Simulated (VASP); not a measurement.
## AlAs: single point with PBEsol

Crystal: AlAs.

```
As Al
1.0
     0.00000    2.66528    2.66528
     2.66528    0.00000    2.66528
     2.66528    2.66528    0.00000
As Al
1 1
Cartesian
  3.9979 3.9979 3.9979
  0.0000 0.0000 0.0000
```

| Quantity | Value |
| --- | --- |
| Program | VASP 6.6.1 |
| Task | single point |
| Functional | PBEsol |
| Potentials or basis | VASP PAW PBE potentials, release 64 (As, Al) |
| Cutoff | 500 eV |
| k mesh | 8 × 8 × 8 |
| Occupations | fermi-dirac, width 0.05 eV |
| Spin | no spin polarisation |

```
Pressure               : 20.7 GPa
Band gap on the k mesh : 0.95 eV (least direct gap 3.46 eV)
```

Levels at points of the mesh, in eV from the valence-band top:
```
           k point  band 1  band 2  band 3  band 4  band 5  band 6  band 7  band 8
(0.00, 0.00, 0.00)  -13.01    0.00    0.00    0.00    3.46    4.58    4.58    4.58
(0.50, 0.00, 0.00)  -11.13   -6.50   -0.96   -0.96    2.79    4.73    4.73    7.87
(0.50, 0.50, 0.00)  -10.38   -6.14   -2.62   -2.62    0.95    2.18   11.66   11.66
```

Wall time 8.5 s on 1 thread of Intel(R) Xeon(R) Platinum 8488C (Sapphire Rapids), with other jobs on the host, peak memory 0.16 GiB.

Caveat: the cell stands under pressure; the PAW data sets were made with another functional, which shifts forces and pressure a little. A k mesh can miss the band edges.
